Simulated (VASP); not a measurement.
# Sr2LiCI3N2 (Fd-3m) in VASP: single point with PBE

Aim: the single point of Sr2LiCI3N2 with PBE.

Program: VASP 6.6.1. These are calculated values, not measurements. Logs are shortened: lines on timing, memory, paths and dates and some standing lists are left out, and cuts for length are marked.

## (1) The cell of the first run

It takes space group Fd-3m (No. 227, cubic). The conventional cell has a = 15.231 Å, b = 15.231 Å, c = 15.231 Å, α = 90.00°, β = 90.00°, γ = 90.00°. Li (site symmetry -3m) has 6 I at 2.91 Å within 3.8 Å. Sr (site symmetry 3m) has 3 N at 2.62 Å and 3 C at 3.39 Å and 3 I at 3.45 Å within 3.5 Å. Within 1.7 Å of C (site symmetry -3m) lie 2 N at 1.24 Å. Within 4.0 Å of I (site symmetry 2mm) lie 2 Li at 2.91 Å and 4 Sr at 3.45 to 3.77 Å and 2 N at 3.81 Å and 2 C at 3.81 Å and 4 I at 3.97 Å. N (site symmetry 3m) has 1 C at 1.24 Å within 1.7 Å.

## (2) Single point, PBE

INCAR

```
SYSTEM = Sr2LiCI3N2
PREC = Accurate
ENCUT = 520
EDIFF = 1E-6
ISMEAR = -1
SIGMA = 0.02
LREAL = Auto
LASPH = .True.
NELM = 100
ALGO = Normal
ISIF = 2
LWAVE = .False.
LCHARG = .False.
GGA = PE
NBANDS = 140
```

KPOINTS

```
regular mesh
0
Gamma
  3 3 3
  0 0 0
```

POSCAR

```
Sr2LiCI3N2
1.0
    0.0000000000      7.6156000000      7.6156000000
    7.6156000000      0.0000000000      7.6156000000
    7.6156000000      7.6156000000      0.0000000000
Li Sr C I N
4 8 4 12 8
Direct
    0.1250000000      0.1250000000      0.1250000000
    0.6250000000      0.1250000000      0.1250000000
    0.1250000000      0.1250000000      0.6250000000
    0.1250000000      0.6250000000      0.1250000000
    0.8424740357      0.4725778928      0.8424740357
    0.4075259643      0.4075259643      0.4075259643
    0.4725778928      0.8424740357      0.8424740357
    0.4075259643      0.4075259643      0.7774221072
    0.8424740357      0.8424740357      0.4725778928
    0.7774221072      0.4075259643      0.4075259643
    0.8424740357      0.8424740357      0.8424740357
    0.4075259643      0.7774221072      0.4075259643
    0.1250000000      0.6250000000      0.6250000000
    0.6250000000      0.6250000000      0.1250000000
    0.6250000000      0.1250000000      0.6250000000
    0.6250000000      0.6250000000      0.6250000000
    0.8023691317      0.1976308683      0.1976308683
    0.4476308683      0.0523691317      0.4476308683
    0.1976308683      0.8023691317      0.8023691317
    0.0523691317      0.4476308683      0.0523691317
    0.1976308683      0.8023691317      0.1976308683
    0.4476308683      0.4476308683      0.0523691317
    0.8023691317      0.1976308683      0.8023691317
    0.0523691317      0.0523691317      0.4476308683
    0.4476308683      0.0523691317      0.0523691317
    0.1976308683      0.1976308683      0.8023691317
    0.0523691317      0.4476308683      0.4476308683
    0.8023691317      0.8023691317      0.1976308683
    0.9843433752      0.6718855416      0.6718855416
    0.5781144584      0.5781144584      0.2656566248
    0.6718855416      0.9843433752      0.6718855416
    0.5781144584      0.5781144584      0.5781144584
    0.6718855416      0.6718855416      0.6718855416
    0.5781144584      0.2656566248      0.5781144584
    0.6718855416      0.6718855416      0.9843433752
    0.2656566248      0.5781144584      0.5781144584
```

Potentials or basis: VASP PAW PBE potentials, release 64 (Li_sv, Sr_sv, C, I, N).

On the command line:

```sh
cat potpaw_PBE.64/Li_sv/POTCAR potpaw_PBE.64/Sr_sv/POTCAR potpaw_PBE.64/C/POTCAR potpaw_PBE.64/I/POTCAR potpaw_PBE.64/N/POTCAR > POTCAR
mpirun -np 1 vasp_std > vasp.out
```

OUTCAR:

```text
SYSTEM = Sr2LiCI3N2
   PREC = Accurate
   ENCUT = 520
   EDIFF = 1E-6
   ISMEAR = -1
   LREAL = Auto
   LASPH = .True.
   NELM = 100
   ISIF = 2
   GGA = PE

 ion  position               nearest neighbor table
   1  0.125  0.125  0.125-  17 2.91  20 2.91  21 2.91  24 2.91  25 2.91  26 2.91
   2  0.625  0.125  0.125-  18 2.91  22 2.91  23 2.91  28 2.91  25 2.91  17 2.91
   3  0.125  0.125  0.625-  18 2.91  19 2.91  23 2.91  27 2.91  26 2.91  24 2.91
   4  0.125  0.625  0.125-  19 2.91  22 2.91  27 2.91  28 2.91  21 2.91  20 2.91
   5  0.842  0.473  0.842-  33 2.62  35 2.62  29 2.62  16 3.39  13 3.39  14 3.39  23 3.45  17 3.45
                            26 3.45  27 3.77  22 3.77  20 3.77   7 3.98   9 3.98  11 3.98
   6  0.408  0.408  0.408-  30 2.62  34 2.62  36 2.62  13 3.39  14 3.39  15 3.39  18 3.45  22 3.45
                            27 3.45  17 3.77  26 3.77  21 3.77   8 3.98  10 3.98  12 3.98
   7  0.473  0.842  0.842-  33 2.62  35 2.62  31 2.62  16 3.39  14 3.39  15 3.39  19 3.45  21 3.45
                            26 3.45  18 3.77  22 3.77  25 3.77   5 3.98   9 3.98  11 3.98
   8  0.408  0.408  0.777-  32 2.62  34 2.62  36 2.62  16 3.39  13 3.39  15 3.39  22 3.45  25 3.45
                            20 3.45  19 3.77  23 3.77  26 3.77   6 3.98  10 3.98  12 3.98
   9  0.842  0.842  0.473-  33 2.62  31 2.62  29 2.62  16 3.39  13 3.39  15 3.39  28 3.45  17 3.45
                            21 3.45  18 3.77  27 3.77  24 3.77   5 3.98   7 3.98  11 3.98
  10  0.777  0.408  0.408-  32 2.62  30 2.62  34 2.62  16 3.39  14 3.39  15 3.39  27 3.45  20 3.45
                            24 3.45  28 3.77  23 3.77  17 3.77   6 3.98   8 3.98  12 3.98
  11  0.842  0.842  0.842-  29 2.62  31 2.62  35 2.62  13 3.39  14 3.39  15 3.39  19 3.45  23 3.45
[... 17 lines left out ...]
  23  0.802  0.198  0.802-   2 2.91   3 2.91   5 3.45  11 3.45  10 3.77   8 3.77
  24  0.052  0.052  0.448-   1 2.91   3 2.91  10 3.45  12 3.45  11 3.77   9 3.77
  25  0.448  0.052  0.052-   1 2.91   2 2.91   8 3.45  12 3.45  11 3.77   7 3.77
  26  0.198  0.198  0.802-   1 2.91   3 2.91   5 3.45   7 3.45   6 3.77   8 3.77
  27  0.052  0.448  0.448-   3 2.91   4 2.91  10 3.45   6 3.45   9 3.77   5 3.77
  28  0.802  0.802  0.198-   2 2.91   4 2.91   9 3.45  11 3.45  10 3.77  12 3.77
  29  0.984  0.672  0.672-  13 1.24  11 2.62   9 2.62   5 2.62
  30  0.578  0.578  0.266-  14 1.24   6 2.62  12 2.62  10 2.62
  31  0.672  0.984  0.672-  15 1.24  11 2.62   9 2.62   7 2.62
  32  0.578  0.578  0.578-  16 1.24  10 2.62  12 2.62   8 2.62
  33  0.672  0.672  0.672-  16 1.24   7 2.62   9 2.62   5 2.62
  34  0.578  0.266  0.578-  15 1.24   6 2.62   8 2.62  10 2.62
  35  0.672  0.672  0.984-  14 1.24  11 2.62   5 2.62   7 2.62
  36  0.266  0.578  0.578-  13 1.24   6 2.62   8 2.62  12 2.62

  LATTYP: Found a face centered cubic cell.
 ALAT       =    15.2312000000

  Lattice vectors:

 A1 = (   0.0000000000,   7.6156000000,   7.6156000000)
 A2 = (   7.6156000000,   0.0000000000,   7.6156000000)
 A3 = (   7.6156000000,   7.6156000000,   0.0000000000)

Analysis of symmetry for initial positions (statically):
=====================================================================
 Subroutine PRICEL returns:
 Original cell was already a primitive cell.

 Routine SETGRP: Setting up the symmetry group for a
 face centered cubic supercell.

 Subroutine GETGRP returns: Found 48 space group operations
 (whereof 24 operations were pure point group operations)
 out of a pool of 48 trial point group operations.

The static configuration has the point symmetry T_d .
 The point group associated with its full space group is O_h .

Analysis of symmetry for dynamics (positions and initial velocities):
=====================================================================
 Subroutine PRICEL returns:
 Original cell was already a primitive cell.

 Routine SETGRP: Setting up the symmetry group for a
 face centered cubic supercell.

 Subroutine GETGRP returns: Found 48 space group operations
 (whereof 24 operations were pure point group operations)
 out of a pool of 48 trial point group operations.

The dynamic configuration has the point symmetry T_d .
 The point group associated with its full space group is O_h .

 Subroutine INISYM returns: Found 48 space group operations
 (whereof 24 operations are pure point group operations),
 and found     1 'primitive' translations

----------------------------------------------------------------------------------------

                                     Primitive cell

  volume of cell :     883.3694

  direct lattice vectors                    reciprocal lattice vectors
     0.000000000  7.615600000  7.615600000    -0.065654709  0.065654709  0.065654709
     7.615600000  0.000000000  7.615600000     0.065654709 -0.065654709  0.065654709
     7.615600000  7.615600000  0.000000000     0.065654709  0.065654709 -0.065654709

  length of vectors
[... 89 lines left out ...]
  Cartesian coordinates                     Fractional coordinates (reciprocal lattice)
    -0.021884903  0.021884903  0.021884903     0.333333333  0.000000000  0.000000000
     0.021884903 -0.021884903  0.021884903     0.000000000  0.333333333  0.000000000
     0.021884903  0.021884903 -0.021884903     0.000000000  0.000000000  0.333333333

  Length of vectors
     0.037905764  0.037905764  0.037905764

  Shift w.r.t. Gamma in fractional coordinates (k-lattice)
     0.000000000  0.000000000  0.000000000

 Subroutine IBZKPT returns following result:
 ===========================================

 Found      4 irreducible k-points:

 Following reciprocal coordinates:
            Coordinates               Weight
  0.000000  0.000000  0.000000      1.000000
  0.333333  0.000000  0.000000      8.000000
  0.333333  0.333333  0.000000      6.000000
 -0.333333  0.333333  0.000000     12.000000
   k-points           NKPTS =      4   k-points in BZ     NKDIM =      4   number of bands    NBANDS=    140
   number of dos      NEDOS =    301   number of ions     NIONS =     36
   total plane-waves  NPLWV = 512000
   dimension x,y,z NGX =    80 NGY =   80 NGZ =   80
   dimension x,y,z NGXF=   160 NGYF=  160 NGZF=  160
   ions per type =               4   8   4  12   8
   NGX,Y,Z   is equivalent  to a cutoff of  12.35, 12.35, 12.35 a.u.
   NGXF,Y,Z  is equivalent  to a cutoff of  24.70, 24.70, 24.70 a.u.
 SYSTEM =  Sr2LiCI3N2
   PREC   = accura    normal or accurate (medium, high low for compatibility)
   ISTART =      0    job   : 0-new  1-cont  2-samecut
   ICHARG =      2    charge: 1-file 2-atom 10-const
   ISPIN  =      1    spin polarized calculation?
   LNONCOLLINEAR =      F non collinear calculations
   LSORBIT =      F    spin-orbit coupling
   LASPH  =      T    aspherical Exc in radial PAW
   ENCUT  =  520.0 eV  38.22 Ry    6.18 a.u.  20.03 20.03 20.03*2*pi/ulx,y,z
   NELM   =    100;   NELMIN=  2; NELMDL= -5     # of ELM steps
   EDIFF  = 0.1E-05   stopping-criterion for ELM
   LREAL  =      T    real-space projection
   EDIFFG = 0.1E-04   stopping-criterion for IOM
   NSW    =      0    number of steps for IOM
   IBRION =     -1    ionic relax: 0-MD 1-quasi-New 2-CG
   NFREE  =      0    steps in history (QN), initial steepest desc. (CG)
   ISIF   =      2    stress and relaxation
   ISYM   =      2    0-nonsym 1-usesym 2-fastsym
   POTIM  = 0.5000    time-step for ionic-motion
   TEBEG  =    0.0;   TEEND  =   0.0 temperature during run
   PSTRESS=    0.0 pullay stress
   NELECT =     232.0000    total number of electrons
   NUPDOWN=      -1.0000    fix difference up-down
   EMIN   =  10.00;   EMAX   =-10.00  energy-range for DOS
   EFERMI =   0.00;   METHOD = LEGACY
   ISMEAR =    -1;   SIGMA  =   0.02  broadening in eV -4-tet -1-fermi 0-gaus
   EFERMI_NEDOS =   21; number of points for ismear=-14 and -15
   IALGO  =     38    algorithm
   IMIX   =      4    mixing-type and parameters
     AMIX     =   0.40;   BMIX     =  1.00
     AMIX_MAG =   1.60;   BMIX_MAG =  1.00
  volume/ion in A,a.u.               =      24.54       165.59
  Fermi-wavevector in a.u.,A,eV,Ry     =   1.048391  1.981172 14.954492  1.099124
  Thomas-Fermi vector in A             =   2.183311
   LORBIT       =      0    0 simple, 1 ext, 2 COOP (PROOUT), +10 PAW based schemes
   GGA     = PE    functional components
   LHFCALC =     F    Hartree Fock is set to
   AEXX    =    0.0000 exact exchange contribution
   IVDW    =     0    specifies the selected vdW correction
   LEPSILON=     F    determine dielectric tensor
   LRPA    =     F    only Hartree local field effects (RPA)
 non-spin polarized calculation
  energy-cutoff  :      520.00
  volume of cell :      883.37
 maximum number of plane-waves:     23798
   NGX = 41   NGY = 41   NGZ = 41

 number of electron     231.9999960 magnetization

 Free energy of the ion-electron system (eV)
  ---------------------------------------------------
  ext. energy  EPLUGINS =         0.00000000
  ---------------------------------------------------
  free energy    TOTEN  =      -187.11027208 eV

  energy without entropy =     -187.11027208  energy(sigma->0) =     -187.11027208

 E-fermi :   2.9678     XC(G=0):  -8.7993

 val. band max:        2.3376173423   @ k =   0.3333   0.3333   0.0000
 cond. band min:       6.5218767288   @ k =   0.0000   0.0000   0.0000
 fundamental gap:      4.1842593865
 Fermi energy:         2.9678215301

 k-point     1 :       0.0000    0.0000    0.0000
  band No.  band energies     occupation
      1     -42.7156      2.00000
      2     -42.7156      2.00000
      3     -42.7156      2.00000
      4     -42.7156      2.00000
      5     -31.3450      2.00000
      6     -31.3445      2.00000
[... 513 lines left out ...]
    127       7.5154      0.00000
    128       7.5246      0.00000
 [bands above 128 left out]

------------------------ aborting loop because EDIFF is reached ----------------------------------------

  FORCE on cell =-STRESS in cart. coord.  units (eV):
  Direction    XX          YY          ZZ          XY          YZ          ZX
  --------------------------------------------------------------------------------------
  -------------------------------------------------------------------------------------
  Total        7.2384614      7.2384614      7.2384614      0.0000000      0.0000000      0.0000000
  in kB       13.1284808     13.1284808     13.1284808      0.0000000      0.0000000      0.0000000
  external PRESSURE =      13.1284808 kB  Pullay stress =       0.0000000 kB

 VOLUME and BASIS-vectors are now :
 -----------------------------------------------------------------------------
  energy-cutoff  :      520.00
  volume of cell :      883.37
      direct lattice vectors                 reciprocal lattice vectors
     0.000000000  7.615600000  7.615600000    -0.065654709  0.065654709  0.065654709
     7.615600000  0.000000000  7.615600000     0.065654709 -0.065654709  0.065654709
     7.615600000  7.615600000  0.000000000     0.065654709  0.065654709 -0.065654709

 POSITION                                       TOTAL-FORCE (eV/Angst)
 -----------------------------------------------------------------------------------
      1.90390      1.90390      1.90390         0.000000      0.000000      0.000000
      1.90390      5.71170      5.71170         0.000000      0.000000      0.000000
      5.71170      5.71170      1.90390         0.000000      0.000000      0.000000
      5.71170      1.90390      5.71170         0.000000      0.000000      0.000000
     10.01491     12.83189     10.01491         0.002012     -0.002012      0.002012
      6.20711      6.20711      6.20711         0.002012      0.002012      0.002012
[... 28 lines left out ...]
     12.61318     12.61318     10.23362        -0.025092     -0.025092      0.025092
      8.80538      6.42582      6.42582        -0.025092      0.025092      0.025092
 -----------------------------------------------------------------------------------
    total drift:                               -0.000000     -0.000000     -0.000000

  FREE ENERGIE OF THE ION-ELECTRON SYSTEM (eV)
  ---------------------------------------------------
  free  energy   TOTEN  =      -187.1102720813 eV

  energy  without entropy=     -187.1102720813  energy(sigma->0) =     -187.11027208
```

Wall time 25 min (1 thread of Intel Xeon (Emerald Rapids), shared host); peak memory 1.2 GiB.

Results:

| Item | Value |
| --- | --- |
| Free energy | -187.1103 eV |
| Largest force | 0.043 eV/Å |
| Band gap on the k mesh | 4.18 eV (least direct gap 4.20 eV) |

Forces in eV/Å, atoms in the order of the input:
```
Li   0.000  0.000  0.000
Li   0.000  0.000  0.000
Li   0.000  0.000  0.000
Li   0.000  0.000  0.000
Sr   0.002 -0.002  0.002
Sr   0.002  0.002  0.002
Sr  -0.002  0.002  0.002
Sr  -0.002 -0.002  0.002
Sr   0.002  0.002 -0.002
Sr   0.002 -0.002 -0.002
Sr  -0.002 -0.002 -0.002
Sr  -0.002  0.002 -0.002
C    0.000  0.000  0.000
C    0.000  0.000  0.000
C    0.000  0.000  0.000
C    0.000  0.000  0.000
I   -0.004  0.000  0.000
I    0.000 -0.004  0.000
I    0.004  0.000  0.000
I    0.000  0.004  0.000
I    0.000 -0.004  0.000
I    0.000  0.000 -0.004
I    0.000  0.004  0.000
I    0.000  0.000  0.004
I    0.004  0.000  0.000
I    0.000  0.000 -0.004
I   -0.004  0.000  0.000
I    0.000  0.000  0.004
N    0.025 -0.025 -0.025
N    0.025  0.025 -0.025
N   -0.025  0.025 -0.025
N   -0.025 -0.025 -0.025
N    0.025  0.025  0.025
N    0.025 -0.025  0.025
N   -0.025 -0.025  0.025
N   -0.025  0.025  0.025
```

Caveat: the cutoff is under 1.25 times the usual one of these potentials, so pressure, stress and relaxed cells hold a basis-set (Pulay) error; spin-orbit coupling is left out, which moves the levels of the heavy elements; an odd mesh through Γ misses points on the zone boundary, where band edges can lie.
